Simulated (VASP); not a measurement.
A run of VASP 6.6.1:

The input INCAR:

```
SYSTEM = Zn
PREC     = Accurate       ! precision mode
ENCUT    = 500            ! plane-wave cutoff, eV
EDIFF    = 1E-7           ! SCF threshold, eV
ISMEAR   = 0              ! smearing method
SIGMA    = 0.1            ! smearing width, eV
LREAL    = .False.        ! projectors in reciprocal space
LASPH    = .True.         ! aspherical terms in the spheres
NELM     = 120            ! most SCF steps
ALGO     = Normal         ! electronic algorithm
ISIF     = 3              ! what is computed and relaxed
LWAVE    = .False.        ! write WAVECAR
LCHARG   = .False.        ! write CHGCAR
GGA      = PS             ! functional
IBRION   = 2              ! ionic algorithm
NSW      = 90             ! ionic steps
EDIFFG   = -0.04          ! ionic threshold
GGA_COMPAT= .False.      
NELMIN   = 4
```

KPOINTS

```
Automatic mesh
0
Gamma
  9 9 2
  0 0 0
```

File POSCAR:

```
Zn
1.0
    2.8538749427      0.0000000000      0.0000000000
   -1.4269374713      2.4715281996      0.0000000000
    0.0000000000      0.0000000000      9.2043099678
Zn
4
Direct
    0.0000000000      0.0000000000      0.0000000000
    0.0000000000      0.0000000000      0.5000000000
    0.3333333333      0.6666666667      0.7500000000
    0.6666666667      0.3333333333      0.2500000000
```

Potentials or basis: VASP PAW PBE potentials, release 64 (Zn).

Run with:

```sh
$ cat potpaw_PBE.64/Zn/POTCAR > POTCAR
$ mpirun -np 1 vasp_std > vasp.out
```

Hardware: 1 thread of Intel Xeon 8481C (shared host).

Task: How long does it take, and how much memory?

Result: Wall time 2.3 min on 1 thread of Intel Xeon 8481C (shared host), peak memory 0.21 GiB. Counts: scf iterations 54, k points 24, ion steps 5.
